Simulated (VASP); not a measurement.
# BaTeH6 (P1) in VASP: relaxation of cell and atoms with PBEsol

Aim: the relaxation of cell and atoms of BaTeH6 with PBEsol.

Program: VASP 6.6.1. These are calculated values, not measurements. Logs are shortened: lines on timing, memory, paths and dates and some standing lists are left out, and cuts for length are marked.

## (1) The cell of the first run

The typed cell holds 8 atoms: a = 6.298 Å, b = 6.310 Å, c = 6.377 Å, α = 61.35°, β = 60.23°, γ = 60.67°.

## (2) Relaxation of cell and atoms, PBEsol

Input file INCAR:

```
  ALGO = Normal
  EDIFF = 1E-7
  EDIFFG = -0.01
  ENCUT = 600
  GGA = PS
  IBRION = 2
  ISIF = 3
  ISMEAR = -1
  LASPH = True
  LCHARG = False
  LREAL = False
  LWAVE = False
  NELM = 80
  NSW = 100
  PREC = Accurate
  SIGMA = 0.05
```

Input file KPOINTS:

```
k-points
0
Gamma
  4 4 4
```

Input file POSCAR:

```
BaTeH6
1.0
   -0.0147955918      4.4797683422      4.4274491604
    4.4516674016     -0.0586268659      4.4712804345
    4.4725174090      4.5444496237     -0.0794768733
Ba Te H
1 1 6
Direct
    0.5109193125      0.5080924511      0.5039072058
    0.0129031098     -0.0125205045     -0.0066682364
    0.7808155576      0.2031457796      0.2289174208
    0.2093893717      0.7776958263      0.7852035429
    0.2087874372      0.7959731875      0.2213445144
    0.7846029920      0.2080831614      0.7961980239
    0.2279489370      0.2160390904      0.7896404753
    0.7843658493      0.7935374722      0.2029449795
```

Potentials or basis: VASP PAW PBE potentials, release 64 (Ba_sv, Te, H).

Command:

```bash
> cat potpaw_PBE.64/Ba_sv/POTCAR potpaw_PBE.64/Te/POTCAR potpaw_PBE.64/H/POTCAR > POTCAR
> mpirun -np 1 vasp_std > vasp.out
```

OUTCAR:

```text
EDIFF = 1E-7
   EDIFFG = -0.01
   ENCUT = 600
   GGA = PS
   IBRION = 2
   ISIF = 3
   ISMEAR = -1
   LASPH = True
   LREAL = False
   NELM = 80
   NSW = 100
   PREC = Accurate

 ion  position               nearest neighbor table
   1  0.511  0.508  0.504-   4 2.47   8 2.52   6 2.58   7 2.58   3 2.60   5 2.65
   2  0.013  0.987  0.993-   4 1.87   8 1.90   5 1.93   6 1.93   7 1.99   3 2.02
   3  0.781  0.203  0.229-   2 2.02   1 2.60
   4  0.209  0.778  0.785-   2 1.87   1 2.47
   5  0.209  0.796  0.221-   2 1.93   1 2.65
   6  0.785  0.208  0.796-   2 1.93   1 2.58
   7  0.228  0.216  0.790-   2 1.99   1 2.58
   8  0.784  0.794  0.203-   2 1.90   1 2.52

  LATTYP: Found a triclinic cell.
 ALAT       =     6.3602314351
 B/A-ratio  =     2.4339320588
 C/A-ratio  =     1.0025824980
 COS(alpha) =     0.0013173142
 COS(beta)  =     0.5109282326
 COS(gamma) =     0.8098284235

  Lattice vectors:

 A1 = (  -4.4873130008,  -0.0646812815,   4.5069260337)
 A2 = (  -8.9685715860,   8.9534822688,   8.8905439200)
 A3 = (  -4.4725174090,  -4.5444496237,   0.0794768733)

Analysis of symmetry for initial positions (statically):
=====================================================================
 Subroutine PRICEL returns:
 Original cell was already a primitive cell.

 Routine SETGRP: Setting up the symmetry group for a
 triclinic supercell.

 Subroutine GETGRP returns: Found  1 space group operations
 (whereof  1 operations were pure point group operations)
 out of a pool of  2 trial point group operations.

The static configuration has the point symmetry C_1 .

Analysis of symmetry for dynamics (positions and initial velocities):
=====================================================================
 Subroutine PRICEL returns:
 Original cell was already a primitive cell.

 Routine SETGRP: Setting up the symmetry group for a
 triclinic supercell.

 Subroutine GETGRP returns: Found  1 space group operations
 (whereof  1 operations were pure point group operations)
 out of a pool of  2 trial point group operations.

The dynamic configuration has the point symmetry C_1 .

 Subroutine INISYM returns: Found  1 space group operations
 (whereof  1 operations are pure point group operations),
 and found     1 'primitive' translations

----------------------------------------------------------------------------------------

                                     Primitive cell

  volume of cell :     182.2013

  direct lattice vectors                    reciprocal lattice vectors
    -0.014795592  4.479768342  4.427449160    -0.111496735  0.111698902  0.112472243
     4.451667402 -0.058626866  4.471280434     0.112383164 -0.108674682  0.110334452
     4.472517409  4.544449624 -0.079476873     0.111359628  0.108537575 -0.109448023

  length of vectors
     6.298479926  6.309764535  6.376656720     0.193799308  0.191347468  0.190158464

  position of ions in fractional coordinates (direct lattice)
     0.510919313  0.508092451  0.503907206
     0.012903110  0.987479495  0.993331764
     0.780815558  0.203145780  0.228917421
     0.209389372  0.777695826  0.785203543
     0.208787437  0.795973188  0.221344514
     0.784602992  0.208083161  0.796198024
     0.227948937  0.216039090  0.789640475
     0.784365849  0.793537472  0.202944980

  ion indices of the primitive-cell ions
   primitive index   ion index
                 1           1
                 2           2
                 3           3
                 4           4
                 5           5
                 6           6
                 7           7
                 8           8

----------------------------------------------------------------------------------------

 KPOINTS: k-points

Automatic generation of k-mesh.
 Grid dimensions read from file:
 generate k-points for:    4    4    4

 Generating k-lattice:

  Cartesian coordinates                     Fractional coordinates (reciprocal lattice)
    -0.027874184  0.027924725  0.028118061     0.250000000  0.000000000  0.000000000
     0.028095791 -0.027168671  0.027583613     0.000000000  0.250000000 -0.000000000
     0.027839907  0.027134394 -0.027362006     0.000000000  0.000000000  0.250000000

  Length of vectors
     0.048449827  0.047836867  0.047539616

  Shift w.r.t. Gamma in fractional coordinates (k-lattice)
     0.000000000  0.000000000  0.000000000

 Subroutine IBZKPT returns following result:
 ===========================================

 Found     36 irreducible k-points:

 Following reciprocal coordinates:
            Coordinates               Weight
  0.000000  0.000000  0.000000      1.000000
  0.250000  0.000000 -0.000000      2.000000
  0.500000  0.000000 -0.000000      1.000000
  0.000000  0.250000  0.000000      2.000000
  0.250000  0.250000  0.000000      2.000000
  0.500000  0.250000 -0.000000      2.000000
[... 16 lines left out ...]
  0.000000 -0.250000  0.250000      2.000000
  0.250000 -0.250000  0.250000      2.000000
 [... further k-points ...]
   k-points           NKPTS =     36   k-points in BZ     NKDIM =     36   number of bands    NBANDS=     16
   number of dos      NEDOS =    301   number of ions     NIONS =      8
   total plane-waves  NPLWV = 135000
   dimension x,y,z NGX =    50 NGY =   50 NGZ =   54
   dimension x,y,z NGXF=   100 NGYF=  100 NGZF=  108
   ions per type =               1   1   6
   NGX,Y,Z   is equivalent  to a cutoff of  13.20, 13.17, 14.08 a.u.
   NGXF,Y,Z  is equivalent  to a cutoff of  26.39, 26.35, 28.16 a.u.
 SYSTEM =  unknown system
   PREC   = accura    normal or accurate (medium, high low for compatibility)
   ISTART =      0    job   : 0-new  1-cont  2-samecut
   ICHARG =      2    charge: 1-file 2-atom 10-const
   ISPIN  =      1    spin polarized calculation?
   LNONCOLLINEAR =      F non collinear calculations
   LSORBIT =      F    spin-orbit coupling
   LASPH  =      T    aspherical Exc in radial PAW
   ENCUT  =  600.0 eV  44.10 Ry    6.64 a.u.  12.58 12.60 12.74*2*pi/ulx,y,z
   NELM   =     80;   NELMIN=  2; NELMDL= -5     # of ELM steps
   EDIFF  = 0.1E-06   stopping-criterion for ELM
   LREAL  =      F    real-space projection
   EDIFFG = -.1E-01   stopping-criterion for IOM
   NSW    =    100    number of steps for IOM
   IBRION =      2    ionic relax: 0-MD 1-quasi-New 2-CG
   NFREE  =      1    steps in history (QN), initial steepest desc. (CG)
   ISIF   =      3    stress and relaxation
   ISYM   =      2    0-nonsym 1-usesym 2-fastsym
   POTIM  = 0.5000    time-step for ionic-motion
   TEBEG  =    0.0;   TEEND  =   0.0 temperature during run
   PSTRESS=    0.0 pullay stress
   NELECT =      22.0000    total number of electrons
   NUPDOWN=      -1.0000    fix difference up-down
   EMIN   =  10.00;   EMAX   =-10.00  energy-range for DOS
   EFERMI =   0.00;   METHOD = LEGACY
   ISMEAR =    -1;   SIGMA  =   0.05  broadening in eV -4-tet -1-fermi 0-gaus
   EFERMI_NEDOS =   21; number of points for ismear=-14 and -15
   IALGO  =     38    algorithm
   IMIX   =      4    mixing-type and parameters
     AMIX     =   0.40;   BMIX     =  1.00
     AMIX_MAG =   1.60;   BMIX_MAG =  1.00
  volume/ion in A,a.u.               =      22.78       153.69
  Fermi-wavevector in a.u.,A,eV,Ry     =   0.809155  1.529082  8.908175  0.654732
  Thomas-Fermi vector in A             =   1.918094
   LORBIT       =      0    0 simple, 1 ext, 2 COOP (PROOUT), +10 PAW based schemes
   GGA     = PS    functional components
   LHFCALC =     F    Hartree Fock is set to
   AEXX    =    0.0000 exact exchange contribution
   IVDW    =     0    specifies the selected vdW correction
   LEPSILON=     F    determine dielectric tensor
   LRPA    =     F    only Hartree local field effects (RPA)
 conjugate gradient relaxation of ions
 non-spin polarized calculation
  energy-cutoff  :      600.00
  volume of cell :      182.20
 maximum number of plane-waves:      6116
   NGX = 25   NGY = 25   NGZ = 25

--------------------------------------- Ionic step        1  -------------------------------------------

 number of electron      22.0000000 magnetization

 Free energy of the ion-electron system (eV)
  ---------------------------------------------------
  ext. energy  EPLUGINS =         0.00000000
  ---------------------------------------------------
  free energy    TOTEN  =       -22.77658528 eV

  energy without entropy =      -22.77658513  energy(sigma->0) =      -22.77658521

------------------------ aborting loop because EDIFF is reached ----------------------------------------

  FORCE on cell =-STRESS in cart. coord.  units (eV):
  Direction    XX          YY          ZZ          XY          YZ          ZX
  --------------------------------------------------------------------------------------
  -------------------------------------------------------------------------------------
  Total        0.7250040      0.1388982      0.3914577     -0.0243700     -0.0487550     -0.0289816
  in kB        6.3752835      1.2213937      3.4422621     -0.2142965     -0.4287243     -0.2548483
  external PRESSURE =       3.6796464 kB  Pullay stress =       0.0000000 kB
[... 107 lines left out ...]
  FREE ENERGIE OF THE ION-ELECTRON SYSTEM (eV)
  ---------------------------------------------------
  free  energy   TOTEN  =       -22.8627589395 eV

  energy  without entropy=      -22.8627588458  energy(sigma->0) =      -22.86275889

[... ionic steps 4 to 25 ...]

--------------------------------------- Ionic step       26  -------------------------------------------

 number of electron      22.0000000 magnetization

------------------------ aborting loop because EDIFF is reached ----------------------------------------
[... 79 lines left out ...]
--------------------------------------- Ionic step       28  -------------------------------------------

 number of electron      22.0000000 magnetization

 Free energy of the ion-electron system (eV)
  ---------------------------------------------------
  ext. energy  EPLUGINS =         0.00000000
  ---------------------------------------------------
  free energy    TOTEN  =       -22.88701839 eV

  energy without entropy =      -22.88701832  energy(sigma->0) =      -22.88701836

 E-fermi :   0.8947     XC(G=0):  -6.3322

 val. band max:        0.1634501026   @ k =   0.5000   0.5000   0.5000
 cond. band min:       1.6190494501   @ k =   0.5000   0.5000   0.0000
 fundamental gap:      1.4555993475
 Fermi energy:         0.8947075593

 k-point     1 :       0.0000    0.0000    0.0000
  band No.  band energies     occupation
      1     -28.0770      2.00000
      2     -13.2907      2.00000
      3     -13.2891      2.00000
      4     -13.2877      2.00000
      5     -12.6839      2.00000
      6      -5.3971      2.00000
[... 433 lines left out ...]
      3     -13.2945      2.00000
      4     -13.2903      2.00000
      5     -12.5989      2.00000
      6      -5.6356      2.00000
[... 8 lines left out ...]
     15       2.7849      0.00000
     16       2.9956      0.00000

 [... further k-points ...]

------------------------ aborting loop because EDIFF is reached ----------------------------------------

  FORCE on cell =-STRESS in cart. coord.  units (eV):
  Direction    XX          YY          ZZ          XY          YZ          ZX
  --------------------------------------------------------------------------------------
  -------------------------------------------------------------------------------------
  Total        0.0320516     -0.0234056     -0.0016796      0.0014079      0.0098273      0.0012831
  in kB        0.2759518     -0.2015133     -0.0144603      0.0121213      0.0846094      0.0110474
  external PRESSURE =       0.0199928 kB  Pullay stress =       0.0000000 kB
[... 23 lines left out ...]
  FREE ENERGIE OF THE ION-ELECTRON SYSTEM (eV)
  ---------------------------------------------------
  free  energy   TOTEN  =       -22.8870183948 eV

  energy  without entropy=      -22.8870183161  energy(sigma->0) =      -22.88701836

 reached required accuracy - stopping structural energy minimisation
```

Wall time 28 min (1 thread of Intel Xeon 6975P-C (Granite Rapids), shared host); peak memory 0.48 GiB.

Results:

```
Free energy                           : -22.8870 eV
Relaxed volume                        : 23.26 Å³/atom
Relaxed cell                          : a = 6.370 Å, b = 6.402 Å, c = 6.404 Å, α = 60.47°, β = 60.28°, γ = 60.27°
Space group after relaxing (to 0.1 Å) : Fm-3m (No. 225)
Energy gained by relaxing             : 13.8 meV/atom
Ionic steps                           : 28
Pressure after relaxing               : 0.0 GPa
Largest force after relaxing          : 0.009 eV/Å
Band gap on the k mesh                : 1.46 eV (least direct gap 1.69 eV)
```

Forces in eV/Å, atoms in the order of the input:
```
Ba   0.003 -0.003 -0.001
Te  -0.003 -0.003 -0.001
H    0.004  0.000  0.000
H   -0.007  0.000  0.000
H    0.001 -0.009 -0.002
H    0.001  0.008  0.001
H    0.001  0.002  0.001
H    0.001  0.004  0.002
```

The path:
```
step  energy change (eV)  largest force (eV/Å)  pressure (GPa)  volume (Å³)
   1              0.0000                1.5399            0.37       182.20
   2             -0.0832                0.2284            0.15       183.58
   3             -0.0862                0.2344            0.11       183.90
   4             -0.0922                0.1683            0.08       184.42
   5             -0.1005                0.1135            0.00       185.97
   6             -0.1033                0.0544           -0.02       186.21
   7             -0.1034                0.0669           -0.03       186.27
   8             -0.1048                0.0464           -0.02       186.20
   9             -0.1062                0.1157           -0.01       186.05
  10             -0.1073                0.0618            0.00       185.99
  11             -0.1078                0.0502            0.01       185.89
  12             -0.1082                0.0439            0.01       185.90
  13             -0.1091                0.0383            0.01       185.93
  14             -0.1083                0.0890            0.02       185.99
  15             -0.1092                0.0485            0.01       185.95
  16             -0.1095                0.0168            0.00       186.06
  17             -0.1095                0.0239            0.00       186.07
  18             -0.1097                0.0128            0.00       186.09
  19             -0.1097                0.0257           -0.01       186.12
  20             -0.1098                0.0203           -0.01       186.10
  21             -0.1099                0.0178            0.00       186.05
  22             -0.1100                0.0159            0.00       186.05
  23             -0.1102                0.0280            0.00       186.05
  24             -0.1101                0.0760            0.01       186.05
  25             -0.1102                0.0485            0.01       186.05
  26             -0.1102                0.0440            0.00       186.05
  27             -0.1103                0.0307            0.00       186.07
  28             -0.1104                0.0089            0.00       186.09
```

Final structure:
```yaml
crystal:
  lattice:
    - [-0.00729, 4.50509, 4.50359]
    - [4.52617, -0.03008, 4.52729]
    - [4.52739, 4.52940, -0.03244]
  atoms:
    - { symbol: Ba, position: [0.50279, 0.49844, 0.50303] }
    - { symbol: Te, position: [0.00248, 0.99870, 0.00289] }
    - { symbol: H, position: [0.78728, 0.21126, 0.21829] }
    - { symbol: H, position: [0.21692, 0.78721, 0.78721] }
    - { symbol: H, position: [0.21543, 0.78229, 0.21823] }
    - { symbol: H, position: [0.79077, 0.21430, 0.78744] }
    - { symbol: H, position: [0.21730, 0.21133, 0.79273] }
    - { symbol: H, position: [0.78677, 0.78652, 0.21166] }
```

Levels at points of the mesh, in eV from the valence-band top:
| k point | band 8 | band 9 | band 10 | band 11 | band 12 | band 13 | band 14 | band 15 |
| --- | --- | --- | --- | --- | --- | --- | --- | --- |
| (0.00, 0.00, 0.00) | -5.53 | -2.70 | -2.70 | -1.61 | 2.01 | 2.03 | 2.05 | 3.42 |
| (0.50, 0.00, 0.00) | -5.76 | -1.99 | -1.98 | 0.00 | 1.69 | 1.84 | 1.86 | 2.36 |
| (0.00, 0.50, 0.00) | -5.75 | -1.99 | -1.98 | -0.01 | 1.68 | 1.83 | 1.85 | 2.34 |
| (0.50, 0.50, 0.00) | -5.59 | -2.82 | -2.60 | -0.79 | 1.46 | 3.23 | 3.34 | 3.34 |
| (0.00, 0.00, 0.50) | -5.75 | -1.98 | -1.98 | -0.01 | 1.68 | 1.83 | 1.85 | 2.34 |
| (0.50, 0.00, 0.50) | -5.60 | -2.82 | -2.60 | -0.79 | 1.46 | 3.23 | 3.34 | 3.34 |
| (0.00, 0.50, 0.50) | -5.58 | -2.82 | -2.60 | -0.79 | 1.46 | 3.23 | 3.33 | 3.34 |
| (0.50, 0.50, 0.50) | -5.77 | -1.99 | -1.98 | 0.00 | 1.69 | 1.85 | 1.86 | 2.36 |

Caveat: the PAW data sets were made with another functional, which shifts forces and pressure a little; spin-orbit coupling is left out, which moves the levels of the heavy elements.
